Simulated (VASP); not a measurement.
# HfB31As32 (a cell with a defect) in VASP: single point with PBEsol

Aim: the single point of HfB31As32 (a cell with a defect) with PBEsol.

Program: VASP 6.6.1. These are calculated values, not measurements. Logs are shortened: lines on timing, memory, paths and dates and some standing lists are left out, and cuts for length are marked.

## 1. The cell of the first run

The cell holds a defect, 64 atoms: a = 9.536 Å, b = 9.536 Å, c = 9.536 Å, α = 90.00°, β = 90.00°, γ = 90.00°.

## 2. Single point, PBEsol

INCAR

```
SYSTEM = HfB31As32
PREC = Accurate
ENCUT = 420
EDIFF = 1E-6
ISMEAR = -1
SIGMA = 0.05
LREAL = Auto
LASPH = .TRUE.
NELM = 120
ALGO = Normal
ISIF = 2
LWAVE = .FALSE.
LCHARG = .FALSE.
GGA = PS
NBANDS = 170
NELECT = 264.0
ISYM = 0
GGA_COMPAT = .FALSE.
```

KPOINTS

```
Automatic mesh
0
Gamma
  1 1 1
  0.25 0.25 0.25
```

POSCAR

```
HfB31As32
1.0
    9.5357640000      0.0000000000      0.0000000000
    0.0000000000      9.5357640000      0.0000000000
    0.0000000000      0.0000000000      9.5357640000
B Hf As
31 1 32
Direct
    0.9999720000      0.0003160000      0.9996680000
    0.9993200000      0.0000010000      0.5002170000
    0.9993920000      0.5009620000      0.9993120000
    0.9996380000      0.5003870000      0.4996450000
    0.5005380000      0.9999550000      0.9993250000
    0.5000060000      0.0000800000      0.4997000000
    0.4999900000      0.5003530000      0.9993470000
    0.2495900000      0.2502900000      0.9998480000
    0.2429310000      0.2434620000      0.4992960000
    0.2497460000      0.7500480000      0.9996850000
    0.2436960000      0.7559530000      0.5005000000
    0.7495930000      0.2503080000      0.9997480000
    0.7552600000      0.2446200000      0.5005810000
    0.7494670000      0.7500160000      0.9998630000
    0.7560500000      0.7563690000      0.5002420000
    0.2495480000      0.0005890000      0.2494510000
    0.2497400000      0.0003800000      0.7493240000
    0.2429230000      0.5001060000      0.2427950000
    0.2436530000      0.5014440000      0.7551660000
    0.7495700000      0.0004420000      0.2495990000
    0.7494170000      0.0006400000      0.7492180000
    0.7552160000      0.5014090000      0.2438810000
    0.7561000000      0.5010510000      0.7556850000
    0.0000980000      0.2501850000      0.2493910000
    0.9998420000      0.2502100000      0.7493390000
    0.9998520000      0.7500740000      0.2494730000
    0.0001220000      0.7500390000      0.7492820000
    0.4994570000      0.2437890000      0.2431390000
    0.5010250000      0.2442220000      0.7552550000
    0.5009630000      0.7560250000      0.2434470000
    0.5005540000      0.7562310000      0.7555450000
    0.4970220000      0.4995940000      0.4990740000
    0.1252720000      0.1257950000      0.1250420000
    0.1214040000      0.1219500000      0.6245050000
    0.1214660000      0.6252540000      0.1213290000
    0.1243580000      0.6254180000      0.6245680000
    0.6247430000      0.1222770000      0.1215230000
    0.6248730000      0.1250950000      0.6245960000
    0.6248760000      0.6253600000      0.1242700000
    0.6467690000      0.6468880000      0.6461500000
    0.3754770000      0.3760920000      0.1244230000
    0.3528750000      0.3530280000      0.6477180000
    0.3759420000      0.8792510000      0.1216430000
    0.3756150000      0.8760360000      0.6250240000
    0.8786210000      0.3765470000      0.1219080000
    0.8756700000      0.3761310000      0.6251560000
    0.8750520000      0.8756050000      0.1251840000
    0.8781440000      0.8786920000      0.6248540000
    0.3754170000      0.1250950000      0.3753260000
    0.3759900000      0.1223710000      0.8786190000
    0.3529950000      0.6482390000      0.3524430000
    0.3756530000      0.6257550000      0.8753330000
    0.8786650000      0.1225640000      0.3757150000
    0.8751080000      0.1258480000      0.8749220000
    0.8756450000      0.6258640000      0.3753860000
    0.8782880000      0.6256270000      0.8780150000
    0.1245560000      0.3760200000      0.3752720000
    0.1217190000      0.3765450000      0.8785320000
    0.1216940000      0.8792650000      0.3757270000
    0.1254140000      0.8755760000      0.8748760000
    0.6465990000      0.3544450000      0.3537050000
    0.6254220000      0.3761770000      0.8753440000
    0.6253040000      0.8760640000      0.3753960000
    0.6249720000      0.8786300000      0.8779080000
```

Potentials or basis: VASP PAW PBE potentials, release 64 (B, Hf_pv, As).

The run is started by

```bash
$ cat potpaw_PBE.64/B/POTCAR potpaw_PBE.64/Hf_pv/POTCAR potpaw_PBE.64/As/POTCAR > POTCAR
$ mpirun -np 1 vasp_std > vasp.out
```

OUTCAR:

```text
SYSTEM = HfB31As32
   PREC = Accurate
   ENCUT = 420
   EDIFF = 1E-6
   ISMEAR = -1
   LREAL = Auto
   LASPH = .TRUE.
   NELM = 120
   ISIF = 2
   GGA = PS
   NELECT = 264.0
   ISYM = 0

 ion  position               nearest neighbor table
   1  1.000  0.000  1.000-  60 2.06  54 2.07  47 2.07  33 2.07
   2  0.999  0.000  0.500-  48 2.02  59 2.02  53 2.02  34 2.03
   3  0.999  0.501  0.999-  56 2.02  58 2.02  45 2.02  35 2.03
   4  1.000  0.500  0.500-  57 2.06  55 2.06  46 2.06  36 2.06
   5  0.501  1.000  0.999-  64 2.02  43 2.02  50 2.02  37 2.03
   6  0.500  0.000  0.500-  63 2.06  44 2.06  49 2.06  38 2.06
[... 56 lines left out ...]
  63  0.625  0.876  0.375-   6 2.06  20 2.06  15 2.07  30 2.07
  64  0.625  0.879  0.878-   5 2.02  31 2.03  14 2.07  21 2.07

IMPORTANT INFORMATION: All symmetrisations will be switched off!
NOSYMM: (Re-)initialisation of all symmetry stuff for point group C_1.

----------------------------------------------------------------------------------------

                                     Primitive cell

  volume of cell :     867.0946

  direct lattice vectors                    reciprocal lattice vectors
     9.535764000  0.000000000  0.000000000     0.104868367  0.000000000  0.000000000
     0.000000000  9.535764000  0.000000000     0.000000000  0.104868367  0.000000000
     0.000000000  0.000000000  9.535764000     0.000000000  0.000000000  0.104868367

  length of vectors
     9.535764000  9.535764000  9.535764000     0.104868367  0.104868367  0.104868367

  position of ions in fractional coordinates (direct lattice)
     0.999972000  0.000316000  0.999668000
     0.999320000  0.000001000  0.500217000
     0.999392000  0.500962000  0.999312000
     0.999638000  0.500387000  0.499645000
     0.500538000  0.999955000  0.999325000
     0.500006000  0.000080000  0.499700000
[... 56 lines left out ...]
     0.625304000  0.876064000  0.375396000
     0.624972000  0.878630000  0.877908000

  ion indices of the primitive-cell ions
   primitive index   ion index
                 1           1
                 2           2
                 3           3
                 4           4
                 5           5
                 6           6
[... 56 lines left out ...]
                63          63
                64          64

----------------------------------------------------------------------------------------

 KPOINTS: Automatic mesh

Automatic generation of k-mesh.
 Grid dimensions read from file:
 generate k-points for:    1    1    1

 Generating k-lattice:

  Cartesian coordinates                     Fractional coordinates (reciprocal lattice)
     0.104868367  0.000000000  0.000000000     1.000000000  0.000000000  0.000000000
     0.000000000  0.104868367  0.000000000     0.000000000  1.000000000  0.000000000
     0.000000000  0.000000000  0.104868367     0.000000000  0.000000000  1.000000000

  Length of vectors
     0.104868367  0.104868367  0.104868367

  Shift w.r.t. Gamma in fractional coordinates (k-lattice)
     0.250000000  0.250000000  0.250000000

 Subroutine IBZKPT returns following result:
 ===========================================

 Found      4 irreducible k-points:

 Following reciprocal coordinates:
            Coordinates               Weight
  0.250000  0.250000  0.250000      2.000000
 -0.250000  0.250000  0.250000      2.000000
 -0.250000 -0.250000  0.250000      2.000000
  0.250000 -0.250000  0.250000      2.000000
   k-points           NKPTS =      4   k-points in BZ     NKDIM =      4   number of bands    NBANDS=    170
   number of dos      NEDOS =    301   number of ions     NIONS =     64
   total plane-waves  NPLWV = 262144
   dimension x,y,z NGX =    64 NGY =   64 NGZ =   64
   dimension x,y,z NGXF=   128 NGYF=  128 NGZF=  128
   ions per type =              31   1  32
   NGX,Y,Z   is equivalent  to a cutoff of  11.16, 11.16, 11.16 a.u.
   NGXF,Y,Z  is equivalent  to a cutoff of  22.32, 22.32, 22.32 a.u.
 SYSTEM =  HfB31As32
   PREC   = accura    normal or accurate (medium, high low for compatibility)
   ISTART =      0    job   : 0-new  1-cont  2-samecut
   ICHARG =      2    charge: 1-file 2-atom 10-const
   ISPIN  =      1    spin polarized calculation?
   LNONCOLLINEAR =      F non collinear calculations
   LSORBIT =      F    spin-orbit coupling
   LASPH  =      T    aspherical Exc in radial PAW
   ENCUT  =  420.0 eV  30.87 Ry    5.56 a.u.  15.93 15.93 15.93*2*pi/ulx,y,z
   NELM   =    120;   NELMIN=  2; NELMDL= -5     # of ELM steps
   EDIFF  = 0.1E-05   stopping-criterion for ELM
   LREAL  =      T    real-space projection
   EDIFFG = 0.1E-04   stopping-criterion for IOM
   NSW    =      0    number of steps for IOM
   IBRION =     -1    ionic relax: 0-MD 1-quasi-New 2-CG
   NFREE  =      0    steps in history (QN), initial steepest desc. (CG)
   ISIF   =      2    stress and relaxation
   ISYM   =      0    0-nonsym 1-usesym 2-fastsym
   POTIM  = 0.5000    time-step for ionic-motion
   TEBEG  =    0.0;   TEEND  =   0.0 temperature during run
   PSTRESS=    0.0 pullay stress
   NELECT =     264.0000    total number of electrons
   NUPDOWN=      -1.0000    fix difference up-down
   EMIN   =  10.00;   EMAX   =-10.00  energy-range for DOS
   EFERMI =   0.00;   METHOD = LEGACY
   ISMEAR =    -1;   SIGMA  =   0.05  broadening in eV -4-tet -1-fermi 0-gaus
   EFERMI_NEDOS =   21; number of points for ismear=-14 and -15
   IALGO  =     38    algorithm
   IMIX   =      4    mixing-type and parameters
     AMIX     =   0.40;   BMIX     =  1.00
     AMIX_MAG =   1.60;   BMIX_MAG =  1.00
  volume/ion in A,a.u.               =      13.55        91.43
  Fermi-wavevector in a.u.,A,eV,Ry     =   1.101338  2.081227 16.503126  1.212946
  Thomas-Fermi vector in A             =   2.237764
   LORBIT       =      0    0 simple, 1 ext, 2 COOP (PROOUT), +10 PAW based schemes
   GGA     = PS    functional components
   LHFCALC =     F    Hartree Fock is set to
   AEXX    =    0.0000 exact exchange contribution
   IVDW    =     0    specifies the selected vdW correction
   LEPSILON=     F    determine dielectric tensor
   LRPA    =     F    only Hartree local field effects (RPA)
 non-spin polarized calculation
  energy-cutoff  :      420.00
  volume of cell :      867.09
 maximum number of plane-waves:     16959
   NGX = 31   NGY = 31   NGZ = 31

 number of electron     263.9999951 magnetization

 Free energy of the ion-electron system (eV)
  ---------------------------------------------------
  ext. energy  EPLUGINS =         0.00000000
  ---------------------------------------------------
  free energy    TOTEN  =      -381.85258857 eV

  energy without entropy =     -381.71409737  energy(sigma->0) =     -381.78334297

 E-fermi :   7.3495     XC(G=0): -10.8512

 val. band max:        7.3470074654   @ k =  -0.2500   0.2500   0.2500
 cond. band min:       7.3527543286   @ k =  -0.2500  -0.2500   0.2500
 fundamental gap:      0.0057468632
 Fermi energy:         7.3494539754

 k-point     1 :       0.2500    0.2500    0.2500
  band No.  band energies     occupation
      1     -23.6449      2.00000
      2     -23.6428      2.00000
      3     -23.6381      2.00000
      4      -9.1050      2.00000
      5      -8.4671      2.00000
      6      -8.4642      2.00000
[... 136 lines left out ...]
    143       8.8262      0.00000
    144       8.8829      0.00000

 k-point     2 :      -0.2500    0.2500    0.2500
  band No.  band energies     occupation
      1     -23.6449      2.00000
      2     -23.6428      2.00000
      3     -23.6381      2.00000
      4      -9.1043      2.00000
      5      -8.4731      2.00000
      6      -8.4674      2.00000
[... 136 lines left out ...]
    143       8.8384      0.00000
    144       8.8919      0.00000

 k-point     3 :      -0.2500   -0.2500    0.2500
  band No.  band energies     occupation
      1     -23.6449      2.00000
      2     -23.6428      2.00000
      3     -23.6381      2.00000
      4      -9.1044      2.00000
      5      -8.4730      2.00000
      6      -8.4652      2.00000
[... 136 lines left out ...]
    143       8.8365      0.00000
    144       8.8926      0.00000

 k-point     4 :       0.2500   -0.2500    0.2500
  band No.  band energies     occupation
      1     -23.6449      2.00000
      2     -23.6428      2.00000
      3     -23.6381      2.00000
      4      -9.1044      2.00000
      5      -8.4729      2.00000
      6      -8.4651      2.00000
[... 136 lines left out ...]
    143       8.8365      0.00000
    144       8.8928      0.00000
 [bands above 144 left out]

------------------------ aborting loop because EDIFF is reached ----------------------------------------

  FORCE on cell =-STRESS in cart. coord.  units (eV):
  Direction    XX          YY          ZZ          XY          YZ          ZX
  --------------------------------------------------------------------------------------
  -------------------------------------------------------------------------------------
  Total       37.2715146     37.2141645     37.1848246     -1.3132021     -1.3195309     -1.2655965
  in kB       68.8685821     68.7626132     68.7084002     -2.4264742     -2.4381682     -2.3385108
  external PRESSURE =      68.7798652 kB  Pullay stress =       0.0000000 kB

 VOLUME and BASIS-vectors are now :
 -----------------------------------------------------------------------------
  energy-cutoff  :      420.00
  volume of cell :      867.09
      direct lattice vectors                 reciprocal lattice vectors
     9.535764000  0.000000000  0.000000000     0.104868367  0.000000000  0.000000000
     0.000000000  9.535764000  0.000000000     0.000000000  0.104868367  0.000000000
     0.000000000  0.000000000  9.535764000     0.000000000  0.000000000  0.104868367

 POSITION                                       TOTAL-FORCE (eV/Angst)
 -----------------------------------------------------------------------------------
      9.53550      0.00301      9.53260         0.028336      0.044306      0.037670
      9.52928      0.00001      4.76995         0.062631      0.071019     -0.006138
      9.52997      4.77706      9.52920         0.060083     -0.002759      0.077803
      9.53231      4.77157      4.76450         0.046769      0.037131      0.035743
      4.77301      9.53533      9.52933        -0.007363      0.081458      0.072252
      4.76794      0.00076      4.76502         0.020303      0.060170      0.029375
[... 56 lines left out ...]
      5.96275      8.35394      3.57969        -0.058591     -0.070452     -0.055979
      5.95959      8.37841      8.37152        -0.034582      0.014255      0.009704
 -----------------------------------------------------------------------------------
    total drift:                                0.000802     -0.039281      0.016587

  FREE ENERGIE OF THE ION-ELECTRON SYSTEM (eV)
  ---------------------------------------------------
  free  energy   TOTEN  =      -381.8525885675 eV

  energy  without entropy=     -381.7140973676  energy(sigma->0) =     -381.78334297
```

It took 14 min on 1 thread of Oxide Virtual Turin-like, shared host; peak memory 0.69 GiB.

Results:

| Quantity | Value |
| --- | --- |
| Free energy | -381.8526 eV |
| Largest force | 0.348 eV/Å |

Forces in eV/Å, atoms in the order of the input:
```
B    0.028  0.044  0.038
B    0.063  0.071 -0.006
B    0.060 -0.003  0.078
B    0.047  0.037  0.036
B   -0.007  0.081  0.072
B    0.020  0.060  0.029
B    0.028  0.040  0.057
B    0.122  0.106  0.037
B    0.146  0.142  0.028
B    0.116  0.101  0.033
B    0.060  0.152  0.011
B    0.108  0.112  0.039
B    0.157  0.045  0.002
B    0.108  0.103  0.030
B    0.035  0.053 -0.098
B    0.123  0.035  0.111
B    0.118  0.040  0.104
B    0.153  0.014  0.138
B    0.064 -0.005  0.155
B    0.103  0.044  0.104
B    0.110  0.030  0.111
B    0.153 -0.003  0.045
B    0.041 -0.097  0.050
B    0.035  0.111  0.115
B    0.043  0.112  0.105
B    0.037  0.103  0.113
B    0.031  0.108  0.103
B    0.030  0.139  0.129
B    0.004  0.048  0.168
B    0.003  0.150  0.053
B   -0.094  0.050  0.043
Hf   0.201  0.168  0.177
As  -0.078 -0.073 -0.080
As  -0.066 -0.067 -0.037
As  -0.071 -0.041 -0.078
As  -0.033 -0.068 -0.070
As  -0.052 -0.087 -0.081
As  -0.058 -0.063 -0.061
As  -0.065 -0.064 -0.053
As  -0.203 -0.200 -0.199
As  -0.084 -0.089 -0.062
As  -0.131 -0.099 -0.083
As  -0.056 -0.099 -0.051
As  -0.062 -0.069 -0.064
As  -0.115 -0.060 -0.071
As  -0.082 -0.064 -0.080
As  -0.057 -0.051 -0.079
As   0.004  0.013 -0.036
As  -0.075 -0.070 -0.078
As  -0.054 -0.053 -0.110
As  -0.115 -0.059 -0.111
As  -0.067 -0.069 -0.064
As  -0.118 -0.052 -0.048
As  -0.063 -0.076 -0.052
As  -0.076 -0.080 -0.057
As  -0.007 -0.039  0.007
As  -0.050 -0.081 -0.074
As  -0.051 -0.062 -0.110
As  -0.048 -0.104 -0.058
As  -0.074 -0.057 -0.057
As  -0.072 -0.089 -0.093
As  -0.072 -0.068 -0.070
As  -0.059 -0.070 -0.056
As  -0.035  0.014  0.010
```

Levels at points of the mesh, in eV from the Fermi level:
| k point | band 129 | band 130 | band 131 | band 132 | band 133 | band 134 | band 135 | band 136 |
| --- | --- | --- | --- | --- | --- | --- | --- | --- |
| (0.25, 0.25, 0.25) | -2.08 | -1.55 | -1.54 | -0.01 | 0.00 | 0.41 | 0.52 | 0.52 |

Caveat: the cell carries a net charge on a neutralising background, which shifts energy and pressure; the cell is charged against a uniform background, so pressure and absolute levels hang on convention; the PAW data sets were made with another functional, which shifts forces and pressure a little; spin-orbit coupling is left out, which moves the levels of the heavy elements.
